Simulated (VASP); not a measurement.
Write the native input for VASP 6.6.1 that does the following.

| Quantity | Value |
| --- | --- |
| Task | single point |
| Functional | PBE |
| Potentials or basis | VASP PAW PBE potentials, release 64 (In_d, Sb) |
| Cutoff | 500 eV |
| k mesh | 8 × 8 × 8 |
| Occupations | fermi-dirac, width 0.1 eV |
| Spin | no spin polarisation |
| Dipole correction | no |
| Further INCAR settings | ALGO = Normal; EDIFF = 1e-06; NBANDS = 16 |

The structure of InSb (zinc blende type) lies in POSCAR:

```
InSb
1.0
    0.0000000000      3.3200000000      3.3200000000
    3.3200000000      0.0000000000      3.3200000000
    3.3200000000      3.3200000000      0.0000000000
In Sb
1 1
Direct
    0.0000000000      0.0000000000      0.0000000000
    0.2500000000      0.2500000000      0.2500000000
```

The input as run:

INCAR

```
SYSTEM = InSb
PREC = Accurate ; ENCUT = 500
EDIFF = 1E-6 ; ISMEAR = -1
SIGMA = 0.1 ; LREAL = .False.
LASPH = .True. ; NELM = 120
ALGO = Normal ; ISIF = 2
LWAVE = .False. ; LCHARG = .False.
GGA = PE ; NBANDS = 16
GGA_COMPAT = .False.
```

KPOINTS

```
regular mesh
0
Gamma
  8 8 8
  0 0 0
```

Potentials or basis: VASP PAW PBE potentials, release 64 (In_d, Sb).

Run with:

```sh
$ cat potpaw_PBE.64/In_d/POTCAR potpaw_PBE.64/Sb/POTCAR > POTCAR
$ mpirun -np 1 vasp_std > vasp.out
```

Results of the run:

```yaml
Pressure: -0.1 GPa
Band_gap_on_the_k_mesh: zero (filled and empty bands touch)
```

Caveat: semilocal functionals underestimate gaps, and a narrow one can read as zero; spin-orbit coupling is left out, which moves the levels of the heavy elements.

It took 39 s on 1 thread of Intel Xeon 8259CL (shared host), peak memory 0.21 GiB.
